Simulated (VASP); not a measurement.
Here is a VASP 6.6.1 calculation.

POSCAR

```
TiSn3O8
1.0
    9.4626190000      0.0000000000      0.0000000000
    0.0000000000      9.4624980000      0.0000000000
    0.0000000000      0.0000000000      9.4503950000
Ti Sn O
6 18 48
Direct
    0.0109020000      0.0112620000      0.0025770000
    0.0024770000      0.0028320000      0.3283430000
    0.5153840000      0.5157450000      0.6669210000
    0.2478750000      0.2482310000      0.5060550000
    0.2586400000      0.2589940000      0.8193390000
    0.7588210000      0.7591780000      0.8424230000
    0.0005180000      0.0008760000      0.6673470000
    0.9984550000      0.4991280000      0.9969380000
    0.0005940000      0.4970010000      0.3342730000
    0.0004170000      0.4973400000      0.6676570000
    0.4987730000      0.9988130000      0.9969370000
    0.4966450000      0.0009520000      0.3342740000
    0.4969800000      0.0007680000      0.6676560000
    0.4989090000      0.4992630000      0.9948220000
    0.4961810000      0.4965380000      0.3371450000
    0.2469670000      0.2473240000      0.1664750000
    0.2471820000      0.7501740000      0.1662350000
    0.2475830000      0.7500760000      0.5001020000
    0.2476860000      0.7499810000      0.8328160000
    0.7498180000      0.2475420000      0.1662350000
    0.7497190000      0.2479470000      0.5001050000
    0.7496240000      0.2480460000      0.8328140000
    0.7501020000      0.7504570000      0.1656100000
    0.7523740000      0.7527290000      0.5010030000
    0.1484840000      0.1488390000      0.9960180000
    0.1485140000      0.1488770000      0.3404330000
    0.1555240000      0.1558850000      0.6655130000
    0.1531090000      0.6496330000      0.9992850000
    0.1547670000      0.6480730000      0.3333030000
    0.1467600000      0.6557070000      0.6666540000
    0.6492680000      0.1534760000      0.9992840000
    0.6477050000      0.1551380000      0.3333030000
    0.6553340000      0.1471300000      0.6666540000
    0.6542690000      0.6546280000      0.9910260000
    0.6514690000      0.6518230000      0.3347620000
    0.6527090000      0.6530770000      0.6720490000
    0.3423670000      0.3427210000      0.9892700000
    0.3415740000      0.3419280000      0.3419920000
    0.3405540000      0.3409040000      0.6644580000
    0.3487170000      0.8438910000      0.9994570000
    0.3470360000      0.8454180000      0.3330170000
    0.3405940000      0.8524070000      0.6666260000
    0.8435410000      0.3490680000      0.9994550000
    0.8450640000      0.3473920000      0.3330180000
    0.8520600000      0.3409480000      0.6666280000
    0.8471370000      0.8474950000      0.9917150000
    0.8510940000      0.8514480000      0.3317870000
    0.8452060000      0.8455620000      0.6756260000
    0.0947550000      0.3990670000      0.1650970000
    0.1009810000      0.3962850000      0.5008290000
    0.1015940000      0.3968680000      0.8327850000
    0.0927830000      0.9080350000      0.1662480000
    0.0912690000      0.9030750000      0.4916720000
    0.0947460000      0.9059070000      0.8427900000
    0.5937200000      0.4005800000      0.1656430000
    0.5962170000      0.4055220000      0.5111510000
    0.5939510000      0.4029200000      0.8214520000
    0.5975330000      0.9043850000      0.1661690000
    0.5950370000      0.9023330000      0.5008410000
    0.5996730000      0.8984100000      0.8318370000
    0.3987100000      0.0951110000      0.1650970000
    0.3959160000      0.1013260000      0.5008280000
    0.3964980000      0.1019370000      0.8327850000
    0.4002070000      0.5940610000      0.1656420000
    0.4051610000      0.5965720000      0.5111520000
    0.4025620000      0.5943100000      0.8214520000
    0.9076780000      0.0931410000      0.1662470000
    0.9027080000      0.0916240000      0.4916750000
    0.9055470000      0.0951020000      0.8427920000
    0.9040230000      0.5978830000      0.1661690000
    0.9019710000      0.5953880000      0.5008440000
    0.8980470000      0.6000220000      0.8318350000
```

Contents of INCAR.step1:

```
PREC     = Accurate       # precision mode
ENCUT    = 520            # plane-wave cutoff, eV
EDIFF    = 1E-5           # SCF threshold, eV
ISMEAR   = -1             # smearing method
SIGMA    = 0.05           # smearing width, eV
LREAL    = Auto         
LASPH    = True           # aspherical terms in the spheres
NELM     = 120            # most SCF steps
ALGO     = Normal         # electronic algorithm
ISIF     = 2              # what is computed and relaxed
LWAVE    = True           # write WAVECAR
LCHARG   = False          # write CHGCAR
GGA      = PE             # functional
ISYM     = -1           
NBANDS   = 348            # bands
GGA_COMPAT= False        
KPAR     = 1
```

File INCAR.step2:

```
PREC     = Accurate       # precision mode
ENCUT    = 520            # plane-wave cutoff, eV
EDIFF    = 1E-6           # SCF threshold, eV
ISMEAR   = -1             # smearing method
SIGMA    = 0.05           # smearing width, eV
LREAL    = Auto         
LASPH    = True           # aspherical terms in the spheres
NELM     = 120            # most SCF steps
ALGO     = Normal         # electronic algorithm
ISIF     = 2              # what is computed and relaxed
LWAVE    = False          # write WAVECAR
LCHARG   = False          # write CHGCAR
GGA      = PE             # functional
LHFCALC  = True           # exact exchange
HFSCREEN = 0.2079         # screening, 1/A
PRECFOCK = Fast         
ISTART   = 1            
ISYM     = -1           
NBANDS   = 348            # bands
GGA_COMPAT= False        
KPAR     = 1
```

KPOINTS

```
explicit points
1
Reciprocal
  0.25000000   0.25000000   0.25000000 1
```

Potentials or basis: VASP PAW PBE potentials, release 64 (Ti_sv, Sn_d, O).

The run is started by

```bash
$ cat potpaw_PBE.64/Ti_sv/POTCAR potpaw_PBE.64/Sn_d/POTCAR potpaw_PBE.64/O/POTCAR > POTCAR
$ cp INCAR.step1 INCAR
$ mpirun -np 4 vasp_std > vasp.out
$ cp INCAR.step2 INCAR
$ mpirun -np 4 vasp_std > vasp.out
```

Q: Estimate the pressure.

A: -2.0 GPa.

Q: Estimate the band gap on the k mesh.

A: 4.15 eV.

Q: Predict the largest force.

A: 0.181 eV/Å.

Stress tensor (GPa, compression positive):
```
-1.68  1.03 -0.02
 1.03 -1.68 -0.02
-0.02 -0.02 -2.64
```

Caveat: the PAW data sets were made with another functional, which shifts forces and pressure a little; spin-orbit coupling is left out, which moves the levels of the heavy elements; a shifted mesh leaves out Γ, where band edges can lie. A k mesh can miss the band edges.

The HSE06 single point behind this (72 atoms in its input) needed 33 min (wall time) on 4 MPI ranks of Intel Xeon Platinum 8488C (Sapphire Rapids). The host was shared with other jobs, which can slow a run.
